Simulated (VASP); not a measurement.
**WSeS: single point with PBE+D3(BJ)**

System: WSeS, a slab with vacuum.

```
W S Se
1.0
     3.22147    0.00000    0.00000
    -1.61073    2.78987    0.00000
     0.00000    0.00000   30.29859
W S Se
1 1 1
Direct
  0.00000 0.00000 0.44019
  0.33333 0.66667 0.49110
  0.33333 0.66667 0.38348
```

```json
{
  "Program": "VASP 6.6.1",
  "Task": "single point",
  "Functional": "PBE",
  "Dispersion": "D3(BJ)",
  "Potentials or basis": "VASP PAW PBE potentials, release 64 (W_sv, S, Se)",
  "Cutoff": "400 eV",
  "k mesh": "12 × 12 × 1",
  "Occupations": "gaussian, width 0.02 eV",
  "Spin": "no spin polarisation",
  "Dipole correction": "yes",
  "Further INCAR settings": "ALGO = Normal; EDIFF = 1e-06; NBANDS = 20; NELMDL = -8"
}
```

```yaml
Largest_force: 0.049 eV/Å
Band_gap_on_the_k_mesh: 1.79 eV (least direct gap 1.81 eV)
Dispersion_energy_per_atom: -0.324 eV
```

Forces in eV/Å, atoms in the order of the input:
```
W    0.000  0.000  0.043
S    0.000  0.000  0.006
Se   0.000  0.000 -0.049
```

Levels at points of the mesh, in eV from the valence-band top:
| k point | band 10 | band 11 | band 12 | band 13 | band 14 | band 15 | band 16 | band 17 |
| --- | --- | --- | --- | --- | --- | --- | --- | --- |
| (0.00, 0.00, 0.00) | -2.31 | -1.21 | -1.21 | -0.16 | 2.97 | 2.97 | 3.22 | 3.22 |
| (0.50, 0.00, 0.00) | -3.19 | -2.20 | -0.96 | -0.94 | 2.74 | 3.03 | 3.88 | 4.61 |

It took 2.6 min on 1 thread of Intel(R) Xeon(R) Processor (Emerald Rapids), with other jobs on the host, peak memory 0.38 GiB.

Caveat: spin-orbit coupling is left out, which moves the levels of the heavy elements.
